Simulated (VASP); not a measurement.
Write the native input for VASP 6.6.1 that does the following.

* Task: single point
* Functional: PBE
* Potentials or basis: VASP PAW PBE potentials, release 64 (Te, Hg)
* Cutoff: 400 eV
* k mesh: 7 × 7 × 1
* Occupations: fermi-dirac, width 0.05 eV
* Spin: no spin polarisation
* Dipole correction: yes
* Further INCAR settings: ALGO = Normal; EDIFF = 1e-06; NBANDS = 36; NELMDL = -8

The structure of HgTe lies in POSCAR:

```
HgTe
1.0
    4.5587174183      0.0000000000      0.0000000000
   -2.2793587092      3.9479650929      0.0000000000
    0.0000000000      0.0000000000     23.3748986673
Te Hg
3 3
Direct
    0.0000000000      0.0000000000      0.3208570059
    0.3333333333      0.6666666667      0.4800952229
    0.6666666667      0.3333333333      0.6393334398
    0.3333333333      0.6666666667      0.3606665602
    0.6666666667      0.3333333333      0.5199047771
    0.0000000000      0.0000000000      0.6791429941
```

These files were run (other wordings do the same):

INCAR

```
SYSTEM = HgTe
ALGO = Normal ; DIPOL = 0.5 0.5 0.500
EDIFF = 1E-6 ; ENCUT = 400
GGA = PE ; GGA_COMPAT = .FALSE.
IDIPOL = 3 ; ISIF = 2
ISMEAR = -1 ; LASPH = .TRUE.
LCHARG = .TRUE. ; LDIPOL = .TRUE.
LELF = .TRUE. ; LREAL = .FALSE.
LVACPOTAV = .TRUE. ; LVHAR = .TRUE.
LWAVE = .FALSE. ; NBANDS = 36
NELM = 120 ; NELMDL = -8
PREC = Accurate ; SIGMA = 0.05
```

KPOINTS

```
k-points
0
G
  7 7 1
  0 0 0
```

Potentials or basis: VASP PAW PBE potentials, release 64 (Te, Hg).

Command:

```sh
$ cat potpaw_PBE.64/Te/POTCAR potpaw_PBE.64/Hg/POTCAR > POTCAR
$ mpirun -np 1 vasp_std > vasp.out
```

Results of the run:

* Largest force: 0.879 eV/Å
* Band gap on the k mesh: zero (bands 27 and 28 overlap by 0.18 eV)

Caveat: spin-orbit coupling is left out, which moves the levels of the heavy elements.

It took 5.9 min on 1 thread of Intel Xeon 8481C (shared host), peak memory 0.38 GiB.
